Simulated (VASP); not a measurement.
Write the native input for VASP 6.6.1 that does the following.

- Task: single point
- Functional: PBEsol
- Potentials or basis: VASP PAW PBE potentials, release 64 (In_d, Se)
- Cutoff: 500 eV
- k mesh: 10 × 10 × 4
- Occupations: gaussian, width 0.15 eV
- Spin: no spin polarisation
- Dipole correction: no
- Further INCAR settings: ALGO = Normal; EDIFF = 1e-06; NBANDS = 34

The structure of InSe2 lies in POSCAR:

```
InSe2
1.0
    3.8326248902      0.0000000000      0.0000000000
    0.0000000000      3.8326248902      0.0000000000
    0.0000000000      0.0000000000      9.3391386540
In Se
2 4
Direct
    0.0138133146      0.5000000000      0.7051305665
    0.5138133146      0.0000000000      0.2948694335
    0.0112265953      0.5000000000      0.3669976376
    0.5112265953      0.0000000000      0.6330023624
   -0.0313101343      0.0000000000     -0.0077094904
    0.4686898657      0.5000000000      0.0077094904
```

The input as run:

INCAR

```
SYSTEM = InSe2
PREC = Accurate
ENCUT = 500
EDIFF = 1E-6
ISMEAR = 0
SIGMA = 0.15
LREAL = .False.
LASPH = .True.
NELM = 120
ALGO = Normal
ISIF = 2
LWAVE = .False.
LCHARG = .False.
GGA = PS
NBANDS = 34
GGA_COMPAT = .False.
```

KPOINTS

```
regular mesh
0
Gamma
  10 10 4
  0 0 0
```

Potentials or basis: VASP PAW PBE potentials, release 64 (In_d, Se).

Command:

```bash
$ cat potpaw_PBE.64/In_d/POTCAR potpaw_PBE.64/Se/POTCAR > POTCAR
$ mpirun -np 1 vasp_std > vasp.out
```

It gave:

- Pressure: 0.1 GPa
- Largest force: 0.020 eV/Å
- Band gap on the k mesh: zero (bands 25 and 26 overlap by 2.31 eV)

Caveat: the PAW data sets were made with another functional, which shifts forces and pressure a little; spin-orbit coupling is left out, which moves the levels of the heavy elements.

Run time: 5.6 min on 1 thread of Oxide Virtual Turin-like Processor, on a shared host, peak memory 0.45 GiB.
